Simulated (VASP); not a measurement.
# Ba (P6/mmm) in VASP: notebook

Ba is run at these levels: PBEsol; tasks: single point.

Everything below comes from runs of VASP 6.6.1. Logs are shortened: lines on timing, memory, paths and dates and some standing lists are left out, and cuts for length are marked.

**1. The cell of the first run**

Symmetry: P6/mmm, No. 191, hexagonal system. The conventional cell has a = 7.386 Å, b = 7.386 Å, c = 3.508 Å, α = 90.00°, β = 90.00°, γ = 120.00°. Ba (site symmetry -6m2) has 5 Ba at 3.51 to 4.26 Å within 4.6 Å.

This isn't the form of Ba at room conditions, which is bcc.

**2. Single point, PBEsol**

Input file INCAR:

```
  ALGO = Fast
  EDIFF = 1E-6
  ENCUT = 520
  GGA = PS
  ISIF = 2
  ISMEAR = 0
  LASPH = True
  LCHARG = True
  LELF = True
  LREAL = False
  LVHAR = True
  LWAVE = False
  NBANDS = 17
  NELM = 100
  PREC = Accurate
  SIGMA = 0.15
```

Input file KPOINTS:

```
k-points
0
Gamma
  9 9 14
```

Input file POSCAR:

```
Ba
1.0
    7.3855184824      0.0000000000      0.0000000000
   -3.6927592412      6.3960466258      0.0000000000
    0.0000000000      0.0000000000      3.5079657346
Ba
2
Direct
    0.3333333333      0.6666666667      0.5000000000
    0.6666666667      0.3333333333      0.5000000000
```

Potentials or basis: VASP PAW PBE potentials, release 64 (Ba_sv).

Launch:

```sh
cat potpaw_PBE.64/Ba_sv/POTCAR > POTCAR
mpirun -np 1 vasp_std > vasp.out
```

OUTCAR:

```text
EDIFF = 1E-6
   ENCUT = 520
   GGA = PS
   ISIF = 2
   ISMEAR = 0
   LASPH = True
   LREAL = False
   NELM = 100
   PREC = Accurate

 ion  position               nearest neighbor table
   1  0.333  0.667  0.500-   2 4.26   2 4.26   2 4.26
   2  0.667  0.333  0.500-   1 4.26   1 4.26   1 4.26

  LATTYP: Found a hexagonal cell.
 ALAT       =     7.3855184824
 C/A-ratio  =     0.4749789393

  Lattice vectors:

 A1 = (   7.3855184824,   0.0000000000,   0.0000000000)
 A2 = (  -3.6927592412,   6.3960466258,   0.0000000000)
 A3 = (   0.0000000000,   0.0000000000,   3.5079657346)

Analysis of symmetry for initial positions (statically):
=====================================================================
 Subroutine PRICEL returns:
 Original cell was already a primitive cell.

 Routine SETGRP: Setting up the symmetry group for a
 hexagonal supercell.

 Subroutine GETGRP returns: Found 24 space group operations
 (whereof 24 operations were pure point group operations)
 out of a pool of 24 trial point group operations.

The static configuration has the point symmetry D_6h.

Analysis of symmetry for dynamics (positions and initial velocities):
=====================================================================
 Subroutine PRICEL returns:
 Original cell was already a primitive cell.

 Routine SETGRP: Setting up the symmetry group for a
 hexagonal supercell.

 Subroutine GETGRP returns: Found 24 space group operations
 (whereof 24 operations were pure point group operations)
 out of a pool of 24 trial point group operations.

The dynamic configuration has the point symmetry D_6h.

 Subroutine INISYM returns: Found 24 space group operations
 (whereof 24 operations are pure point group operations),
 and found     1 'primitive' translations

----------------------------------------------------------------------------------------

                                     Primitive cell

  volume of cell :     165.7097

  direct lattice vectors                    reciprocal lattice vectors
     7.385518482  0.000000000  0.000000000     0.135400108  0.078173289  0.000000000
    -3.692759241  6.396046626  0.000000000     0.000000000  0.156346578  0.000000000
     0.000000000  0.000000000  3.507965735     0.000000000  0.000000000  0.285065498

  length of vectors
     7.385518482  7.385518482  3.507965735     0.156346578  0.156346578  0.285065498

  position of ions in fractional coordinates (direct lattice)
     0.333333333  0.666666667  0.500000000
     0.666666667  0.333333333  0.500000000

  ion indices of the primitive-cell ions
   primitive index   ion index
                 1           1
                 2           2

----------------------------------------------------------------------------------------

 KPOINTS: k-points

Automatic generation of k-mesh.
 Grid dimensions read from file:
 generate k-points for:    9    9   14

 Generating k-lattice:

  Cartesian coordinates                     Fractional coordinates (reciprocal lattice)
     0.015044456  0.008685921  0.000000000     0.111111111  0.000000000  0.000000000
     0.000000000  0.017371842  0.000000000     0.000000000  0.111111111  0.000000000
     0.000000000  0.000000000  0.020361821     0.000000000  0.000000000  0.071428571

  Length of vectors
     0.017371842  0.017371842  0.020361821

  Shift w.r.t. Gamma in fractional coordinates (k-lattice)
     0.000000000  0.000000000  0.000000000

 Subroutine IBZKPT returns following result:
 ===========================================

 Found     96 irreducible k-points:

 Following reciprocal coordinates:
            Coordinates               Weight
  0.000000  0.000000  0.000000      1.000000
  0.111111  0.000000  0.000000      6.000000
  0.222222 -0.000000  0.000000      6.000000
  0.333333 -0.000000  0.000000      6.000000
  0.444444 -0.000000  0.000000      6.000000
  0.111111  0.111111  0.000000      6.000000
[... 16 lines left out ...]
  0.333333  0.222222  0.071429     24.000000
  0.333333  0.333333  0.071429      4.000000
 [... further k-points ...]
   k-points           NKPTS =     96   k-points in BZ     NKDIM =     96   number of bands    NBANDS=     17
   number of dos      NEDOS =    301   number of ions     NIONS =      2
   total plane-waves  NPLWV =  87808
   dimension x,y,z NGX =    56 NGY =   56 NGZ =   28
   dimension x,y,z NGXF=   112 NGYF=  112 NGZF=   56
   ions per type =               2
   NGX,Y,Z   is equivalent  to a cutoff of  12.61, 12.61, 13.27 a.u.
   NGXF,Y,Z  is equivalent  to a cutoff of  25.21, 25.21, 26.54 a.u.
 SYSTEM =  unknown system
   PREC   = accura    normal or accurate (medium, high low for compatibility)
   ISTART =      0    job   : 0-new  1-cont  2-samecut
   ICHARG =      2    charge: 1-file 2-atom 10-const
   ISPIN  =      1    spin polarized calculation?
   LNONCOLLINEAR =      F non collinear calculations
   LSORBIT =      F    spin-orbit coupling
   LASPH  =      T    aspherical Exc in radial PAW
   ENCUT  =  520.0 eV  38.22 Ry    6.18 a.u.  13.73 13.73  6.52*2*pi/ulx,y,z
   NELM   =    100;   NELMIN=  2; NELMDL= -5     # of ELM steps
   EDIFF  = 0.1E-05   stopping-criterion for ELM
   LREAL  =      F    real-space projection
   EDIFFG = 0.1E-04   stopping-criterion for IOM
   NSW    =      0    number of steps for IOM
   IBRION =     -1    ionic relax: 0-MD 1-quasi-New 2-CG
   NFREE  =      0    steps in history (QN), initial steepest desc. (CG)
   ISIF   =      2    stress and relaxation
   ISYM   =      2    0-nonsym 1-usesym 2-fastsym
   POTIM  = 0.5000    time-step for ionic-motion
   TEBEG  =    0.0;   TEEND  =   0.0 temperature during run
   PSTRESS=    0.0 pullay stress
   NELECT =      20.0000    total number of electrons
   NUPDOWN=      -1.0000    fix difference up-down
   EMIN   =  10.00;   EMAX   =-10.00  energy-range for DOS
   EFERMI =   0.00;   METHOD = LEGACY
   ISMEAR =     0;   SIGMA  =   0.15  broadening in eV -4-tet -1-fermi 0-gaus
   EFERMI_NEDOS =   21; number of points for ismear=-14 and -15
   IALGO  =     68    algorithm
   IMIX   =      4    mixing-type and parameters
     AMIX     =   0.40;   BMIX     =  1.00
     AMIX_MAG =   1.60;   BMIX_MAG =  1.00
  volume/ion in A,a.u.               =      82.85       559.13
  Fermi-wavevector in a.u.,A,eV,Ry     =   0.809038  1.528860  8.905588  0.654542
  Thomas-Fermi vector in A             =   1.917955
   LORBIT       =      0    0 simple, 1 ext, 2 COOP (PROOUT), +10 PAW based schemes
   GGA     = PS    functional components
   LHFCALC =     F    Hartree Fock is set to
   AEXX    =    0.0000 exact exchange contribution
   IVDW    =     0    specifies the selected vdW correction
   LEPSILON=     F    determine dielectric tensor
   LRPA    =     F    only Hartree local field effects (RPA)
 non-spin polarized calculation
 RMM-DIIS sequential band-by-band and
 Gauss-broadening in eV      SIGMA  =   0.15
  energy-cutoff  :      520.00
  volume of cell :      165.71
 maximum number of plane-waves:      4489
 NGX is ok and might be reduce to    56

 number of electron      20.0000000 magnetization

 Free energy of the ion-electron system (eV)
  ---------------------------------------------------
  ext. energy  EPLUGINS =         0.00000000
  ---------------------------------------------------
  free energy    TOTEN  =        -2.58564072 eV

  energy without entropy =       -2.52369063  energy(sigma->0) =       -2.55466567

 E-fermi :   0.4413     XC(G=0):  -6.3831

 val. band max:        0.4381375318   @ k =   0.3333   0.1111   0.2143
 cond. band min:       0.4435075642   @ k =   0.2222  -0.0000   0.0000
 fundamental gap:      0.0053700325
 Fermi energy:         0.4412972069

 k-point     1 :       0.0000    0.0000    0.0000
  band No.  band energies     occupation
      1     -28.7737      2.00000
      2     -28.7370      2.00000
      3     -14.0677      2.00000
      4     -14.0677      2.00000
      5     -13.8109      2.00000
      6     -13.8109      2.00000
[... 9 lines left out ...]
     16       4.1006      0.00000
     17       4.1719      0.00000

 k-point     2 :       0.1111    0.0000    0.0000
  band No.  band energies     occupation
      1     -28.7727      2.00000
      2     -28.7380      2.00000
      3     -14.0703      2.00000
      4     -14.0621      2.00000
      5     -13.8169      2.00000
      6     -13.8081      2.00000
[... 9 lines left out ...]
     16       4.0037      0.00000
     17       4.0466      0.00000

 k-point     3 :       0.2222   -0.0000    0.0000
  band No.  band energies     occupation
      1     -28.7700      2.00000
      2     -28.7408      2.00000
      3     -14.0765      2.00000
      4     -14.0466      2.00000
      5     -13.8334      2.00000
      6     -13.8013      2.00000
[... 9 lines left out ...]
     16       3.6163      0.00000
     17       3.8476      0.00000

 k-point     4 :       0.3333   -0.0000    0.0000
  band No.  band energies     occupation
      1     -28.7660      2.00000
      2     -28.7448      2.00000
      3     -14.0833      2.00000
      4     -14.0254      2.00000
      5     -13.8558      2.00000
      6     -13.7940      2.00000
[... 9 lines left out ...]
     16       3.1873      0.00000
     17       3.7314      0.00000
[... 343 lines left out ...]
      1     -28.7537      2.00000
      2     -28.7372      2.00000
      3     -14.0784      2.00000
      4     -13.9930      2.00000
      5     -13.8665      2.00000
      6     -13.7762      2.00000
[... 9 lines left out ...]
     16       2.7757      0.00000
     17       3.9416      0.00000

 k-point    23 :       0.3333    0.2222    0.0714
  band No.  band energies     occupation
      1     -28.7496      2.00000
      2     -28.7413      2.00000
      3     -14.0835      2.00000
      4     -13.9661      2.00000
      5     -13.8940      2.00000
      6     -13.7707      2.00000
[... 9 lines left out ...]
     16       2.4158      0.00000
     17       4.1056      0.00000

 k-point    24 :       0.3333    0.3333    0.0714
  band No.  band energies     occupation
      1     -28.7455      2.00000
      2     -28.7455      2.00000
      3     -14.0864      2.00000
      4     -13.9302      2.00000
      5     -13.9302      2.00000
      6     -13.7677      2.00000
[... 9 lines left out ...]
     16       2.0248      0.00000
     17       4.2263      0.00000

 [... further k-points ...]

------------------------ aborting loop because EDIFF is reached ----------------------------------------

  FORCE on cell =-STRESS in cart. coord.  units (eV):
  Direction    XX          YY          ZZ          XY          YZ          ZX
  --------------------------------------------------------------------------------------
  -------------------------------------------------------------------------------------
  Total       -0.9936068     -0.9936068      2.8752593      0.0000000     -0.0000000      0.0000000
  in kB       -9.6067653     -9.6067653     27.7996702      0.0000000     -0.0000000      0.0000000
  external PRESSURE =       2.8620466 kB  Pullay stress =       0.0000000 kB

 VOLUME and BASIS-vectors are now :
 -----------------------------------------------------------------------------
  energy-cutoff  :      520.00
  volume of cell :      165.71
      direct lattice vectors                 reciprocal lattice vectors
     7.385518482  0.000000000  0.000000000     0.135400108  0.078173289  0.000000000
    -3.692759241  6.396046626  0.000000000     0.000000000  0.156346578  0.000000000
     0.000000000  0.000000000  3.507965735     0.000000000  0.000000000  0.285065498

 POSITION                                       TOTAL-FORCE (eV/Angst)
 -----------------------------------------------------------------------------------
     -0.00000      4.26403      1.75398         0.000000     -0.000000     -0.000000
      3.69276      2.13202      1.75398         0.000000      0.000000      0.000000
 -----------------------------------------------------------------------------------
    total drift:                                0.000000     -0.000000      0.000000

  FREE ENERGIE OF THE ION-ELECTRON SYSTEM (eV)
  ---------------------------------------------------
  free  energy   TOTEN  =        -2.5856407182 eV

  energy  without entropy=       -2.5236906276  energy(sigma->0) =       -2.55466567
```

Wall time 10 min (1 thread of Oxide Virtual Turin-like, shared host); peak memory 0.39 GiB.

Results:

| Quantity | Value |
| --- | --- |
| Free energy | -2.5856 eV |
| Pressure | 0.3 GPa |
| Band gap on the k mesh | zero (bands 10 and 11 overlap by 0.92 eV) |

Stress tensor (GPa, compression positive):
```
-0.96  0.00  0.00
 0.00 -0.96  0.00
 0.00  0.00  2.78
```

Caveat: the PAW data sets were made with another functional, which shifts forces and pressure a little; spin-orbit coupling is left out, which moves the levels of the heavy elements.

**3. Single point, PBEsol**

Input file INCAR:

```
ALGO = Fast
EDIFF = 1E-6
ENCUT = 520
GGA = PS
ISIF = 2
ISMEAR = 0
LASPH = True
LCHARG = False
LREAL = False
LWAVE = False
NBANDS = 17
NELM = 60
PREC = Accurate
SIGMA = 0.15
```

KPOINTS is that of step 2.

Input file POSCAR:

```
Ba
1.0
    6.5835511766      0.0000000000      0.0000000000
   -3.2917755883      5.7015225660      0.0000000000
    0.0000000000      0.0000000000      4.4146562180
Ba
2
Direct
    0.3333333333      0.6666666667      0.5000000000
    0.6666666667      0.3333333333      0.5000000000
```

Potentials or basis: VASP PAW PBE potentials, release 64 (Ba_sv).

Launch:

```sh
cat potpaw_PBE.64/Ba_sv/POTCAR > POTCAR
mpirun -np 1 vasp_std > vasp.out
```

Run time: 5.8 min. Hardware: 1 thread of Oxide Virtual Turin-like, shared host; peak memory 0.4 GiB.

It converged, with:

```
Free energy            : -2.5192 eV
Pressure               : -0.2 GPa
Band gap on the k mesh : zero (bands 10 and 11 overlap by 1.02 eV)
```

Stress tensor (GPa, compression positive):
```
 0.86  0.00  0.00
 0.00  0.86  0.00
 0.00  0.00 -2.33
```

Levels at points of the mesh, in eV from the Fermi level:
```tsv
k point	band 7	band 8	band 9	band 10	band 11	band 12	band 13	band 14
(0.00, 0.00, 0.00)	-14.26	-14.23	-2.26	0.06	0.85	0.85	0.85	1.30
(0.00, 0.00, 0.50)	-14.24	-14.24	-0.74	0.06	0.06	0.50	1.53	1.53
```

Caveat: the PAW data sets were made with another functional, which shifts forces and pressure a little; spin-orbit coupling is left out, which moves the levels of the heavy elements.

(Part 1 of 2 ends here.)
